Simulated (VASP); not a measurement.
Here is a VASP 6.6.1 calculation.

The input INCAR:

```
SYSTEM = BaTiRh6
PREC     = Accurate       ! precision mode
ENCUT    = 500            ! plane-wave cutoff, eV
EDIFF    = 1E-6           ! SCF threshold, eV
ISMEAR   = 0              ! smearing method
SIGMA    = 0.1            ! smearing width, eV
LREAL    = .FALSE.        ! projectors in reciprocal space
LASPH    = .TRUE.         ! aspherical terms in the spheres
NELM     = 120            ! most SCF steps
ALGO     = Normal         ! electronic algorithm
ISIF     = 2              ! what is computed and relaxed
LWAVE    = .FALSE.        ! write WAVECAR
LCHARG   = .FALSE.        ! write CHGCAR
GGA      = PE             ! functional
NBANDS   = 66             ! bands
GGA_COMPAT= .FALSE.
```

Contents of KPOINTS:

```
Automatic mesh
0
G
  8 8 8
  0 0 0
```

File POSCAR:

```
BaTiRh6
1.0
    0.0000000000      4.8480022855      4.8480022855
    4.8480022855      0.0000000000      4.8480022855
    4.8480022855      4.8480022855      0.0000000000
Ba Ti Rh
1 1 6
Direct
    0.0000000000      0.0000000000      0.0000000000
    0.5000000000      0.5000000000      0.5000000000
    0.2676800004      0.2676800004      0.7323199996
    0.7323199996      0.7323199996      0.2676800004
    0.7323199996      0.2676800004      0.2676800004
    0.2676800004      0.7323199996      0.7323199996
    0.2676800004      0.7323199996      0.2676800004
    0.7323199996      0.2676800004      0.7323199996
```

Potentials or basis: VASP PAW PBE potentials, release 64 (Ba_sv, Ti_sv, Rh_pv).

Launch:

```sh
$ cat potpaw_PBE.64/Ba_sv/POTCAR potpaw_PBE.64/Ti_sv/POTCAR potpaw_PBE.64/Rh_pv/POTCAR > POTCAR
$ mpirun -np 1 vasp_std > vasp.out
```

(1) Predict the band gap on the k mesh.

(2) Predict the largest force.

## Answers

(1) zero (band 56 reaches 2.85 eV, above the bottom of band 57 at 2.73 eV).

(2) 0.564 eV/Å.

Caveat: spin-orbit coupling is left out, which moves the levels of the heavy elements.

The PBE single point behind this (8 atoms in its input) took 10 min of wall time on one MPI rank of AMD EPYC 9R45 (Zen 5). The host was shared, so the time is rough.
